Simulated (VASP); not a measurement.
Write the native input for VASP 6.6.1 that does the following.

| Property | Result |
| --- | --- |
| Task | single point |
| Functional | PBEsol |
| Potentials or basis | VASP PAW PBE potentials, release 64 (Be) |
| Cutoff | 520 eV |
| k mesh | 21 × 21 × 12 |
| Occupations | gaussian, width 0.1 eV |
| Spin | no spin polarisation |
| Dipole correction | no |
| Further INCAR settings | ALGO = Normal; EDIFF = 1e-06; NBANDS = 9 |

The structure of Be lies in POSCAR:

```
Be
1.0
    2.2550681433      0.0000000000      0.0000000000
   -1.1275340716      1.9529462993      0.0000000000
    0.0000000000      0.0000000000      3.5583492365
Be
2
Direct
    0.3333333333      0.6666666667      0.2500000000
    0.6666666667      0.3333333333      0.7500000000
```

These files were run (other wordings do the same):

INCAR

```
SYSTEM = Be
PREC = Accurate
ENCUT = 520
EDIFF = 1E-6
ISMEAR = 0
SIGMA = 0.1
LREAL = .FALSE.
LASPH = .TRUE.
NELM = 80
ALGO = Normal
ISIF = 2
LWAVE = .FALSE.
LCHARG = .FALSE.
GGA = PS
NBANDS = 9
```

KPOINTS

```
Automatic mesh
0
G
  21 21 12
  0 0 0
```

Potentials or basis: VASP PAW PBE potentials, release 64 (Be).

The run is started by

```bash
$ cat potpaw_PBE.64/Be/POTCAR > POTCAR
$ mpirun -np 1 vasp_std > vasp.out
```

It gave:

```yaml
Pressure: 0.4 GPa
Band_gap_on_the_k_mesh: zero (bands 2 and 3 overlap by 2.09 eV)
```

Caveat: the PAW data sets were made with another functional, which shifts forces and pressure a little.

Wall time 16 s on 1 thread of Intel Xeon 8481C (shared host), peak memory 0.15 GiB.
